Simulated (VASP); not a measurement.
Set up this calculation in VASP 6.6.1, as the native input.

- Task: relaxation of cell and atoms
- Functional: PBE
- Dispersion: D3(BJ)
- Potentials or basis: VASP PAW PBE potentials, release 64 (Sc_sv, Ru_pv)
- Cutoff: 600 eV
- k mesh: 6 × 6 × 6
- Occupations: fermi-dirac, width 0.1 eV
- Spin: no spin polarisation
- Dipole correction: no
- Further INCAR settings: ALGO = Normal; EDIFF = 1e-06; IBRION = 2; EDIFFG = -0.03; NSW = 80; ISIF = 3

The structure of ScRu3 lies in POSCAR:

```
ScRu3
1.0
    3.9384400000      0.0000000000      0.0000000000
    0.0000000000      3.9384400000      0.0000000000
    0.0000000000      0.0000000000      3.9384400000
Sc Ru
1 3
Direct
    0.0000000000      0.0000000000      0.0000000000
    0.0000000000      0.5000000000      0.5000000000
    0.5000000000      0.0000000000      0.5000000000
    0.5000000000      0.5000000000      0.0000000000
```

The input as run:

INCAR

```
ALGO = Normal ; EDIFF = 1E-6
EDIFFG = -0.03 ; ENCUT = 600
GGA = PE ; IBRION = 2
ISIF = 3 ; ISMEAR = -1
IVDW = 12 ; LASPH = True
LCHARG = False ; LREAL = False
LWAVE = False ; NELM = 100
NSW = 80 ; PREC = Accurate
SIGMA = 0.1
```

KPOINTS

```
k-points
0
Gamma
  6 6 6
```

Potentials or basis: VASP PAW PBE potentials, release 64 (Sc_sv, Ru_pv).

Run with:

```bash
$ cat potpaw_PBE.64/Sc_sv/POTCAR potpaw_PBE.64/Ru_pv/POTCAR > POTCAR
$ mpirun -np 1 vasp_std > vasp.out
```

Results of the run:

```json
{
  "Relaxed volume": "14.70 Å³/atom",
  "Relaxed cell": "a = 3.889 Å, b = 3.889 Å, c = 3.889 Å, α = 90.00°, β = 90.00°, γ = 90.00°",
  "Space group after relaxing (to 0.1 Å)": "Pm-3m (No. 221)",
  "Energy gained by relaxing": "14.7 meV/atom",
  "Ionic steps": "3",
  "Pressure after relaxing": "-0.2 GPa",
  "Band gap on the k mesh": "zero (an odd number of electrons rules out a gap without spin polarisation)",
  "Dispersion energy per atom": "-0.591 eV"
}
```

Run time: 65 s on 1 thread of AMD EPYC 9R45 (Zen 5), on a shared host, peak memory 0.17 GiB.
